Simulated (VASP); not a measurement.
Wanted: the native input for a VASP 6.6.1 run.

```
Task                   : single point
Functional             : PBE
Potentials or basis    : VASP PAW PBE potentials, release 64 (Li_sv, Cl)
Cutoff                 : 520 eV
k mesh                 : 6 × 6 × 4
Occupations            : gaussian, width 0.1 eV
Spin                   : no spin polarisation
Dipole correction      : no
Further INCAR settings : ALGO = Normal; EDIFF = 1e-07; NBANDS = 20
```

The structure of Li3Cl2 lies in POSCAR:

```
Li3Cl2
1.0
    3.5566463583      0.0000000000      0.0000000000
   -1.7783231791      3.0801460986      0.0000000000
    0.0000000000      0.0000000000      8.8407661929
Li Cl
3 2
Direct
    0.0000000000      0.0000000000      0.0000000000
    0.3333333333      0.6666666667      0.6610423684
    0.6666666667      0.3333333333      0.3389576316
    0.3333333333      0.6666666667      0.1708943496
    0.6666666667      0.3333333333      0.8291056504
```

The input as run:

INCAR

```
PREC = Accurate
ENCUT = 520
EDIFF = 1E-7
ISMEAR = 0
SIGMA = 0.1
LREAL = F
LASPH = T
NELM = 80
ALGO = Normal
ISIF = 2
LWAVE = F
LCHARG = F
GGA = PE
NBANDS = 20
```

KPOINTS

```
regular mesh
0
Gamma
  6 6 4
```

Potentials or basis: VASP PAW PBE potentials, release 64 (Li_sv, Cl).

Command:

```console
$ cat potpaw_PBE.64/Li_sv/POTCAR potpaw_PBE.64/Cl/POTCAR > POTCAR
$ mpirun -np 1 vasp_std > vasp.out
```

It gave:

- Band gap on the k mesh: zero (an odd number of electrons rules out a gap without spin polarisation)

Run time: 51 s on 1 thread of Intel Xeon 8259CL (shared host), peak memory 0.22 GiB.
